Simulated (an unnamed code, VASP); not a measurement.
# One calculation of Pd, two programs

```xyz
2
Lattice="2.7837 0.0000 0.0000 -1.3918 2.4107 0.0000 0.0000 0.0000 4.6289" Properties=species:S:1:pos:R:3 pbc="T T T"
Pd    0.0000    1.6071    1.1572
Pd    1.3918    0.8036    3.4717
```

Alike in both runs: task single point; functional r2SCAN50; k mesh 6 × 6 × 3; occupations fermi-dirac, width 0.05 eV; no spin polarisation.

|  | VASP | unnamed code |
| --- | --- | --- |
| version | VASP 6.6.1 | unnamed code |
| potentials or method | VASP PAW PBE potentials, release 64 (Pd) | unnamed-code PAW |
| plane-wave cutoff (eV) | 520 | 500 |
| valence electrons in the cell | 20 | 36 |

The unnamed code gave:

| Quantity | Value |
| --- | --- |
| gap on the k mesh at the Fermi level (eV) | none |
| pressure (GPa) | -10.9 |
| traceless stress, the component that is largest in VASP (GPa) | 3.70 |

Task: Which values does VASP return?

Result: gap on the k mesh at the Fermi level (eV): none; pressure (GPa): -10.9; traceless stress, the component that is largest in VASP (GPa): 4.91.

VASP's potentials were made for PBE, not for r2SCAN50. A gap of «none» marks a metal or a gap that the smearing closes. VASP's potentials hold 20 valence electrons a cell and the unnamed code's 36, so a difference there can come from the potentials and not from the codes.

The k mesh is coarse, so the values compare programs but aren't converged.

Run times:

|  | VASP | unnamed code |
| --- | --- | --- |
| wall time | not given | 13 s |
| run on | 1 core | 2 threads |
| processor | virtual AMD Turin | AMD EPYC 7R13 (Zen 3) |
| GPUs | none | 1 NVIDIA H100 GPU |
| launch command | `mpirun -np 1 vasp_std > vasp.out` | not recorded |

Each run was timed once on a shared host, so it is rough. A run may also have computed things that aren't shown. The unnamed code was a development build.
